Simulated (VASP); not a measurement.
# SiO2 (P4_2/mnm) in VASP: notebook

SiO2 is run at these levels: PBE; tasks: single point, relaxation of cell and atoms.

Everything below comes from runs of VASP 6.6.1. Logs are shortened: lines on timing, memory, paths and dates and some standing lists are left out, and cuts for length are marked.

### 1 The cell of the first run

Symmetry: P4_2/mnm, No. 136, tetragonal system. Conventional cell: a = 4.236 Å, b = 4.236 Å, c = 2.691 Å, α = 90.00°, β = 90.00°, γ = 90.00°. Si (site symmetry mmm) has 6 O at 1.77 to 1.84 Å within 2.4 Å. Within 2.4 Å of O (site symmetry m2m) lie 3 Si at 1.77 to 1.84 Å and 1 O at 2.31 Å.

### 2 Single point, PBE

INCAR reads:

```
SYSTEM = SiO2
ALGO = Normal
EDIFF = 1E-6
ENCUT = 600
GGA = PE
GGA_COMPAT = .False.
ISIF = 2
ISMEAR = 0
LASPH = .True.
LCHARG = .True.
LELF = .True.
LREAL = .False.
LVHAR = .True.
LWAVE = .False.
NBANDS = 25
NELM = 120
PREC = Accurate
SIGMA = 0.01
```

KPOINTS reads:

```
k-points
0
Gamma
  4 4 6
  0 0 0
```

POSCAR reads:

```
SiO2
1.0
    4.2356764324      0.0000000000      0.0000000000
    0.0000000000      4.2356764324      0.0000000000
    0.0000000000      0.0000000000      2.6905642844
Si O
2 4
Direct
    0.0000000000      0.0000000000      0.0000000000
    0.5000000000      0.5000000000      0.5000000000
    0.3069734851      0.3069734851      0.0000000000
    0.1930265149      0.8069734851      0.5000000000
    0.6930265149      0.6930265149      0.0000000000
    0.8069734851      0.1930265149      0.5000000000
```

Potentials or basis: VASP PAW PBE potentials, release 64 (Si, O).

Run with:

```console
$ cat potpaw_PBE.64/Si/POTCAR potpaw_PBE.64/O/POTCAR > POTCAR
$ mpirun -np 1 vasp_std > vasp.out
```

OUTCAR:

```text
SYSTEM = SiO2
   EDIFF = 1E-6
   ENCUT = 600
   GGA = PE
   ISIF = 2
   ISMEAR = 0
   LASPH = .True.
   LREAL = .False.
   NELM = 120
   PREC = Accurate

 ion  position               nearest neighbor table
   1  0.000  0.000  0.000-   4 1.77   6 1.77   4 1.77   6 1.77   5 1.84   3 1.84
   2  0.500  0.500  0.500-   3 1.77   5 1.77   3 1.77   5 1.77   4 1.84   6 1.84
   3  0.307  0.307  0.000-   2 1.77   2 1.77   1 1.84
   4  0.193  0.807  0.500-   1 1.77   1 1.77   2 1.84
   5  0.693  0.693  0.000-   2 1.77   2 1.77   1 1.84
   6  0.807  0.193  0.500-   1 1.77   1 1.77   2 1.84

  LATTYP: Found a simple tetragonal cell.
 ALAT       =     4.2356764324
 C/A-ratio  =     0.6352147827

  Lattice vectors:

 A1 = (   4.2356764324,   0.0000000000,   0.0000000000)
 A2 = (   0.0000000000,   4.2356764324,   0.0000000000)
 A3 = (   0.0000000000,   0.0000000000,   2.6905642844)

Analysis of symmetry for initial positions (statically):
=====================================================================
 Subroutine PRICEL returns:
 Original cell was already a primitive cell.

 Routine SETGRP: Setting up the symmetry group for a
 simple tetragonal supercell.

 Subroutine GETGRP returns: Found 16 space group operations
 (whereof  8 operations were pure point group operations)
 out of a pool of 16 trial point group operations.

The static configuration has the point symmetry D_2h.
 The point group associated with its full space group is D_4h.

Analysis of symmetry for dynamics (positions and initial velocities):
=====================================================================
 Subroutine PRICEL returns:
 Original cell was already a primitive cell.

 Routine SETGRP: Setting up the symmetry group for a
 simple tetragonal supercell.

 Subroutine GETGRP returns: Found 16 space group operations
 (whereof  8 operations were pure point group operations)
 out of a pool of 16 trial point group operations.

The dynamic configuration has the point symmetry D_2h.
 The point group associated with its full space group is D_4h.

 Subroutine INISYM returns: Found 16 space group operations
 (whereof  8 operations are pure point group operations),
 and found     1 'primitive' translations

----------------------------------------------------------------------------------------

                                     Primitive cell

  volume of cell :      48.2713

  direct lattice vectors                    reciprocal lattice vectors
     4.235676432  0.000000000  0.000000000     0.236089800  0.000000000  0.000000000
     0.000000000  4.235676432  0.000000000     0.000000000  0.236089800  0.000000000
     0.000000000  0.000000000  2.690564284     0.000000000  0.000000000  0.371669246

  length of vectors
     4.235676432  4.235676432  2.690564284     0.236089800  0.236089800  0.371669246

  position of ions in fractional coordinates (direct lattice)
     0.000000000  0.000000000  0.000000000
     0.500000000  0.500000000  0.500000000
     0.306973485  0.306973485  0.000000000
     0.193026515  0.806973485  0.500000000
     0.693026515  0.693026515  0.000000000
     0.806973485  0.193026515  0.500000000

  ion indices of the primitive-cell ions
   primitive index   ion index
                 1           1
                 2           2
                 3           3
                 4           4
                 5           5
                 6           6

----------------------------------------------------------------------------------------

 KPOINTS: k-points

Automatic generation of k-mesh.
 Grid dimensions read from file:
 generate k-points for:    4    4    6

 Generating k-lattice:

  Cartesian coordinates                     Fractional coordinates (reciprocal lattice)
     0.059022450  0.000000000  0.000000000     0.250000000  0.000000000  0.000000000
     0.000000000  0.059022450  0.000000000     0.000000000  0.250000000  0.000000000
     0.000000000  0.000000000  0.061944874     0.000000000  0.000000000  0.166666667

  Length of vectors
     0.059022450  0.059022450  0.061944874

  Shift w.r.t. Gamma in fractional coordinates (k-lattice)
     0.000000000  0.000000000  0.000000000

 Subroutine IBZKPT returns following result:
 ===========================================

 Found     24 irreducible k-points:

 Following reciprocal coordinates:
            Coordinates               Weight
  0.000000  0.000000  0.000000      1.000000
  0.250000  0.000000  0.000000      4.000000
  0.500000  0.000000  0.000000      2.000000
  0.250000  0.250000  0.000000      4.000000
  0.500000  0.250000  0.000000      4.000000
  0.500000  0.500000  0.000000      1.000000
[... 16 lines left out ...]
  0.500000  0.250000  0.500000      4.000000
  0.500000  0.500000  0.500000      1.000000
   k-points           NKPTS =     24   k-points in BZ     NKDIM =     24   number of bands    NBANDS=     25
   number of dos      NEDOS =    301   number of ions     NIONS =      6
   total plane-waves  NPLWV =  31104
   dimension x,y,z NGX =    36 NGY =   36 NGZ =   24
   dimension x,y,z NGXF=    72 NGYF=   72 NGZF=   48
   ions per type =               2   4
   NGX,Y,Z   is equivalent  to a cutoff of  14.13, 14.13, 14.83 a.u.
   NGXF,Y,Z  is equivalent  to a cutoff of  28.26, 28.26, 29.66 a.u.
 SYSTEM =  SiO2
   PREC   = accura    normal or accurate (medium, high low for compatibility)
   ISTART =      0    job   : 0-new  1-cont  2-samecut
   ICHARG =      2    charge: 1-file 2-atom 10-const
   ISPIN  =      1    spin polarized calculation?
   LNONCOLLINEAR =      F non collinear calculations
   LSORBIT =      F    spin-orbit coupling
   LASPH  =      T    aspherical Exc in radial PAW
   ENCUT  =  600.0 eV  44.10 Ry    6.64 a.u.   8.46  8.46  5.37*2*pi/ulx,y,z
   NELM   =    120;   NELMIN=  2; NELMDL= -5     # of ELM steps
   EDIFF  = 0.1E-05   stopping-criterion for ELM
   LREAL  =      F    real-space projection
   EDIFFG = 0.1E-04   stopping-criterion for IOM
   NSW    =      0    number of steps for IOM
   IBRION =     -1    ionic relax: 0-MD 1-quasi-New 2-CG
   NFREE  =      0    steps in history (QN), initial steepest desc. (CG)
   ISIF   =      2    stress and relaxation
   ISYM   =      2    0-nonsym 1-usesym 2-fastsym
   POTIM  = 0.5000    time-step for ionic-motion
   TEBEG  =    0.0;   TEEND  =   0.0 temperature during run
   PSTRESS=    0.0 pullay stress
   NELECT =      32.0000    total number of electrons
   NUPDOWN=      -1.0000    fix difference up-down
   EMIN   =  10.00;   EMAX   =-10.00  energy-range for DOS
   EFERMI =   0.00;   METHOD = LEGACY
   ISMEAR =     0;   SIGMA  =   0.01  broadening in eV -4-tet -1-fermi 0-gaus
   EFERMI_NEDOS =   21; number of points for ismear=-14 and -15
   IALGO  =     38    algorithm
   IMIX   =      4    mixing-type and parameters
     AMIX     =   0.40;   BMIX     =  1.00
     AMIX_MAG =   1.60;   BMIX_MAG =  1.00
  volume/ion in A,a.u.               =       8.05        54.29
  Fermi-wavevector in a.u.,A,eV,Ry     =   1.427453  2.697495 27.723535  2.037622
  Thomas-Fermi vector in A             =   2.547621
   LORBIT       =      0    0 simple, 1 ext, 2 COOP (PROOUT), +10 PAW based schemes
   GGA     = PE    functional components
   LHFCALC =     F    Hartree Fock is set to
   AEXX    =    0.0000 exact exchange contribution
   IVDW    =     0    specifies the selected vdW correction
   LEPSILON=     F    determine dielectric tensor
   LRPA    =     F    only Hartree local field effects (RPA)
 non-spin polarized calculation
 Gauss-broadening in eV      SIGMA  =   0.01
  energy-cutoff  :      600.00
  volume of cell :       48.27
 maximum number of plane-waves:      1637
 NGX is ok and might be reduce to    36

 number of electron      32.0000007 magnetization

 Free energy of the ion-electron system (eV)
  ---------------------------------------------------
  ext. energy  EPLUGINS =         0.00000000
  ---------------------------------------------------
  free energy    TOTEN  =       -46.33060596 eV

  energy without entropy =      -46.33060596  energy(sigma->0) =      -46.33060596

 E-fermi :   7.7740     XC(G=0): -12.0804

 val. band max:        7.7313456659   @ k =   0.0000   0.0000   0.0000
 cond. band min:      12.7590759436   @ k =   0.0000   0.0000   0.0000
 fundamental gap:      5.0277302777
 Fermi energy:         7.7740104515

 k-point     1 :       0.0000    0.0000    0.0000
  band No.  band energies     occupation
      1     -14.4800      2.00000
      2     -11.0196      2.00000
      3     -11.0196      2.00000
      4     -10.8613      2.00000
      5      -2.8759      2.00000
      6       1.4987      2.00000
[... 17 lines left out ...]
     24      21.4247      0.00000
     25      23.0743      0.00000

 k-point     2 :       0.2500    0.0000    0.0000
  band No.  band energies     occupation
      1     -14.1712      2.00000
      2     -12.0829      2.00000
      3     -10.8720      2.00000
      4     -10.4141      2.00000
      5      -2.4508      2.00000
      6       0.2089      2.00000
[... 17 lines left out ...]
     24      20.8536      0.00000
     25      22.7516      0.00000

 k-point     3 :       0.5000    0.0000    0.0000
  band No.  band energies     occupation
      1     -13.3027      2.00000
      2     -13.3027      2.00000
      3     -10.5466      2.00000
      4     -10.5466      2.00000
      5      -1.3460      2.00000
      6      -1.3460      2.00000
[... 552 lines left out ...]
 k-point    23 :       0.5000    0.2500    0.5000
  band No.  band energies     occupation
      1     -11.6410      2.00000
      2     -11.6410      2.00000
      3     -10.4750      2.00000
      4     -10.4750      2.00000
      5      -2.2984      2.00000
      6      -2.2984      2.00000
[... 17 lines left out ...]
     24      21.1898      0.00000
     25      22.8201      0.00000

 k-point    24 :       0.5000    0.5000    0.5000
  band No.  band energies     occupation
      1     -11.6076      2.00000
      2     -11.6076      2.00000
      3     -10.4487      2.00000
      4     -10.4487      2.00000
      5      -2.7750      2.00000
      6      -2.7750      2.00000
[... 17 lines left out ...]
     24      21.6556      0.00000
     25      22.9277      0.00000

------------------------ aborting loop because EDIFF is reached ----------------------------------------

  FORCE on cell =-STRESS in cart. coord.  units (eV):
  Direction    XX          YY          ZZ          XY          YZ          ZX
  --------------------------------------------------------------------------------------
  -------------------------------------------------------------------------------------
  Total       -0.1275495     -0.1275495      0.0472057      0.0000000      0.0000000      0.0000000
  in kB       -4.2335075     -4.2335075      1.5668084      0.0000000      0.0000000      0.0000000
  external PRESSURE =      -2.3000688 kB  Pullay stress =       0.0000000 kB

 VOLUME and BASIS-vectors are now :
 -----------------------------------------------------------------------------
  energy-cutoff  :      600.00
  volume of cell :       48.27
      direct lattice vectors                 reciprocal lattice vectors
     4.235676432  0.000000000  0.000000000     0.236089800  0.000000000  0.000000000
     0.000000000  4.235676432  0.000000000     0.000000000  0.236089800  0.000000000
     0.000000000  0.000000000  2.690564284     0.000000000  0.000000000  0.371669246

 POSITION                                       TOTAL-FORCE (eV/Angst)
 -----------------------------------------------------------------------------------
      0.00000      0.00000      0.00000        -0.000000     -0.000000      0.000000
      2.11784      2.11784      1.34528        -0.000000     -0.000000      0.000000
      1.30024      1.30024      0.00000        -0.012687     -0.012687     -0.000000
      0.81760      3.41808      1.34528         0.012687     -0.012687     -0.000000
      2.93544      2.93544      0.00000         0.012687      0.012687      0.000000
      3.41808      0.81760      1.34528        -0.012687      0.012687      0.000000
 -----------------------------------------------------------------------------------
    total drift:                                0.000000      0.000000     -0.000000

  FREE ENERGIE OF THE ION-ELECTRON SYSTEM (eV)
  ---------------------------------------------------
  free  energy   TOTEN  =       -46.3306059572 eV

  energy  without entropy=      -46.3306059572  energy(sigma->0) =      -46.33060596
```

Run time: 56 s. Hardware: 1 thread of Intel Xeon 8481C, shared host; peak memory 0.18 GiB.

What came out:

```
Free energy            : -46.3306 eV
Pressure               : -0.2 GPa
Largest force          : 0.018 eV/Å
Band gap on the k mesh : 5.03 eV
```

Forces in eV/Å, atoms in the order of the input:
```
Si   0.000  0.000  0.000
Si   0.000  0.000  0.000
O   -0.013 -0.013  0.000
O    0.013 -0.013  0.000
O    0.013  0.013  0.000
O   -0.013  0.013  0.000
```

Levels at points of the mesh, in eV from the valence-band top:
```tsv
k point	band 14	band 15	band 16	band 17	band 18	band 19
(0.00, 0.00, 0.00)	-0.85	-0.85	0.00	5.03	6.61	8.29
(0.50, 0.00, 0.00)	-2.62	-1.04	-1.04	7.30	7.30	8.88
(0.50, 0.50, 0.00)	-2.53	-2.17	-2.17	7.01	7.01	9.78
(0.00, 0.00, 0.50)	-2.87	-2.56	-2.56	8.63	8.63	12.20
(0.50, 0.00, 0.50)	-2.21	-1.67	-1.67	8.43	8.43	9.43
(0.50, 0.50, 0.50)	-1.73	-1.47	-1.47	6.81	6.81	10.69
```

### 3 Relaxation of cell and atoms, PBE, target pressure 20 GPa, at which the enthalpy is minimised

This run uses another cell than the first one, of 7.75 Å³/atom.

INCAR reads:

```
SYSTEM = SiO2
  ALGO = Normal
  EDIFF = 1E-7
  EDIFFG = -0.01
  ENCUT = 600
  GGA = PE
  GGA_COMPAT = .False.
  IBRION = 2
  ISIF = 3
  ISMEAR = 0
  LASPH = .True.
  LCHARG = .False.
  LREAL = .False.
  LWAVE = .False.
  NELM = 120
  NELMIN = 4
  NSW = 80
  PREC = Accurate
  PSTRESS = 200.0
  SIGMA = 0.01
```

KPOINTS is that of step 2.

POSCAR reads:

```
SiO2
1.0
    4.1773000000      0.0000000000      0.0000000000
    0.0000000000      4.1773000000      0.0000000000
    0.0000000000      0.0000000000      2.6652000000
Si O
2 4
Direct
    0.0000000000      0.0000000000      0.0000000000
    0.5000000000      0.5000000000      0.5000000000
    0.3059000000      0.3059000000      0.0000000000
    0.1941000000      0.8059000000      0.5000000000
    0.6941000000      0.6941000000      0.0000000000
    0.8059000000      0.1941000000      0.5000000000
```

Potentials or basis: VASP PAW PBE potentials, release 64 (Si, O).

Run with:

```console
$ cat potpaw_PBE.64/Si/POTCAR potpaw_PBE.64/O/POTCAR > POTCAR
$ mpirun -np 1 vasp_std > vasp.out
```

It took 1.7 min on 1 thread of Intel Xeon 8481C, shared host; peak memory 0.18 GiB.

Results (log left out):

```
Free energy                                                : -46.1490 eV
Relaxed volume                                             : 7.54 Å³/atom
Relaxed cell                                               : a = 4.124 Å, b = 4.124 Å, c = 2.658 Å, α = 90.00°, β = 90.00°, γ = 90.00°
Space group after relaxing (to 0.1 Å)                      : P4_2/mnm (No. 136)
Energy change on relaxing (the run minimises the enthalpy) : +20.0 meV/atom
Ionic steps                                                : 7
Pressure after relaxing                                    : 20.0 GPa
Band gap on the k mesh                                     : 6.05 eV
```

Step by step:
```tsv
step	energy change (eV)	largest force (eV/Å)	pressure (GPa)	volume (Å³)
1	0.0000	0.0983	10.96	46.51
2	0.3965	0.3937	35.32	43.63
3	0.1158	0.2255	20.32	45.29
4	0.1240	0.0919	20.05	45.18
5	0.1214	0.0367	20.07	45.20
6	0.1196	0.0081	19.94	45.21
7	0.1199	0.0003	19.97	45.21
```

Final structure:
```xyz
6
Lattice="4.1244 0.0000 0.0000 0.0000 4.1244 0.0000 0.0000 0.0000 2.6578" Properties=species:S:1:pos:R:3 pbc="T T T"
Si    0.0000    0.0000    0.0000
Si    2.0622    2.0622    1.3289
O     1.2551    1.2551    0.0000
O     0.8071    3.3173    1.3289
O     2.8693    2.8693    0.0000
O     3.3173    0.8071    1.3289
```

Levels at points of the mesh, in eV from the valence-band top:
```tsv
k point	band 14	band 15	band 16	band 17	band 18	band 19
(0.00, 0.00, 0.00)	-0.91	-0.91	0.00	6.05	6.71	8.58
(0.50, 0.00, 0.00)	-2.76	-1.08	-1.08	8.05	8.05	9.19
(0.50, 0.50, 0.00)	-2.85	-2.37	-2.37	7.74	7.74	10.26
(0.00, 0.00, 0.50)	-3.28	-2.77	-2.77	9.48	9.48	12.89
(0.50, 0.00, 0.50)	-2.34	-1.84	-1.84	9.05	9.05	10.27
(0.50, 0.50, 0.50)	-1.75	-1.64	-1.64	7.45	7.45	11.36
```

Caveat: the cell is relaxed towards a set pressure, so the run minimises the enthalpy, not the energy. Expect the measured gap to be larger: semilocal functionals such as PBE lack the derivative discontinuity.
